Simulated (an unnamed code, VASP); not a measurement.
SrB: VASP beside the unnamed code

```
Sr B
1.0
     3.50098    0.00000    0.00000
     0.00000    3.50098    0.00000
     0.00000    0.00000    3.50098
Sr B
1 1
Direct
  0.50000 0.50000 0.50000
  0.00000 0.00000 0.00000
```

Change from the starting cell: species swapped into the SnO type (P4/nmm, No. 129).

Alike in both runs: functional PBE; k mesh 16 × 16 × 16; occupations gaussian, width 0.1 eV; no spin polarisation.

The unnamed code relaxed the structure, and its values are those at the end. VASP's run is a single point on that final structure, the one shown.

|  | VASP | unnamed code |
| --- | --- | --- |
| version | VASP 6.6.1 | unnamed code |
| potentials or method | VASP PAW PBE potentials, release 64 (Sr_sv, B) | scalar-relativistic, plane waves, PAW |
| plane-wave cutoff (eV) | 520 | 420 |
| valence electrons in the cell | 13 | 13 |

VASP gave:

```
gap on the k mesh at the Fermi level (eV) : none
pressure (GPa)                            : 0.2
```

Question: What did the unnamed code give for the same quantities?

Answer: gap on the k mesh at the Fermi level (eV): none; pressure (GPa): 0.0.

A gap of «none» marks a metal or a gap that the smearing closes. The functional is the same, so the differences come from potentials, cutoffs and numerics.

Run times:

- unnamed code: 34 s of wall time on 1 thread of an Arm Neoverse N1, started by `dft run input.yaml --threads 1 --pin off --max-ram 2560MiB --backend cpu --events-out ev --progress --plain --runs-dir out`.

Each run was timed once on a host shared with other jobs, which can slow it. The unnamed code's time covers its whole relaxation, of 4 steps. The unnamed code was a development build.
